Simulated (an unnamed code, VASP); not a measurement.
**Two plane-wave programs on B2Ir2Rh**

```xyz
5
Lattice="0.0000 2.8194 0.0000 2.8194 0.0000 0.0000 1.4097 1.4097 -7.0960" Properties=species:S:1:pos:R:3 pbc="T T T"
Ir    1.4097    1.4097   -1.9581
Ir    2.8194    2.8194   -5.1379
B     1.4097    2.8194   -3.5480
B     2.8194    1.4097   -3.5480
Rh    0.0000    0.0000    0.0000
```

Alike in both runs: functional r2SCAN; k mesh 6 × 6 × 6; no spin polarisation.

The unnamed code relaxed the structure, and its values are those at the end. VASP's run is a single point on that final structure, the one shown.

|  | VASP | unnamed code |
| --- | --- | --- |
| version | VASP 6.6.1 | unnamed code |
| potentials or method | VASP PAW PBE potentials, release 64 (Ir, B, Rh_pv), cutoff 520 eV | PAW plane waves |
| occupations | methfessel-paxton of order 1, width 0.1901 eV | cold, width 0.1901 eV |
| valence electrons in the cell | 39 | 57 |

|  | VASP | unnamed code | unnamed code less VASP |
| --- | --- | --- | --- |
| gap on the k mesh at the Fermi level (eV) | none | none | - |
| pressure (GPa) | 2.2 | 0.0 | -2.24 |
| rms of the force components (eV/Å) | 0.056 | 0.000 | -0.0560 |

VASP's potentials were made for PBE, not for r2SCAN. A gap of «none» marks a metal or a gap that the smearing closes. VASP's potentials hold 39 valence electrons a cell and the unnamed code's 57, so a difference there can come from the potentials and not from the codes. The unnamed code's warnings: structure snapped to symmetry.

The k mesh is coarse, so the values compare programs but aren't converged. Neither program's run includes spin-orbit coupling.
